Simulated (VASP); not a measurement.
Write the native input for VASP 6.6.1 that does the following.

| Property | Result |
| --- | --- |
| Task | single point |
| Functional | PBE |
| Dispersion | D3(BJ) |
| Potentials or basis | VASP PAW PBE potentials, release 64 (S, F, Ag) |
| Cutoff | 600 eV |
| k mesh | 8 × 8 × 8 |
| Occupations | fermi-dirac, width 0.15 eV |
| Spin | no spin polarisation |
| Dipole correction | no |
| Further INCAR settings | ALGO = Normal; EDIFF = 1e-06; NBANDS = 31 |

The structure of Ag3SF lies in POSCAR:

```
Ag3SF
1.0
    4.5154000000      0.0000000000      0.0000000000
    0.0000000000      4.5154000000      0.0000000000
    0.0000000000      0.0000000000      4.5154000000
S F Ag
1 1 3
Direct
    0.0000000000      0.0000000000      0.0000000000
    0.5000000000      0.5000000000      0.5000000000
    0.5000000000      0.5000000000      0.0000000000
    0.5000000000      0.0000000000      0.5000000000
    0.0000000000      0.5000000000      0.5000000000
```

One way to write it, as run:

INCAR

```
PREC     = Accurate       # precision mode
ENCUT    = 600            # plane-wave cutoff, eV
EDIFF    = 1E-6           # SCF threshold, eV
ISMEAR   = -1             # smearing method
SIGMA    = 0.15           # smearing width, eV
LREAL    = F              # projectors in reciprocal space
LASPH    = T              # aspherical terms in the spheres
NELM     = 120            # most SCF steps
ALGO     = Normal         # electronic algorithm
ISIF     = 2              # what is computed and relaxed
LWAVE    = F              # write WAVECAR
LCHARG   = F              # write CHGCAR
GGA      = PE             # functional
IVDW     = 12             # dispersion correction
NBANDS   = 31             # bands
GGA_COMPAT= F
```

KPOINTS

```
Automatic mesh
0
Gamma
  8 8 8
```

Potentials or basis: VASP PAW PBE potentials, release 64 (S, F, Ag).

The run is started by

```console
$ cat potpaw_PBE.64/S/POTCAR potpaw_PBE.64/F/POTCAR potpaw_PBE.64/Ag/POTCAR > POTCAR
$ mpirun -np 1 vasp_std > vasp.out
```

Results of the run:

The pressure is -0.3 GPa, the band gap on the k mesh is zero (bands 23 and 24 overlap by 1.57 eV) and the dispersion energy per atom is -0.344 eV.

Wall time 63 s on 1 thread of Intel(R) Xeon(R) Processor (Emerald Rapids) (shared host), peak memory 0.29 GiB.
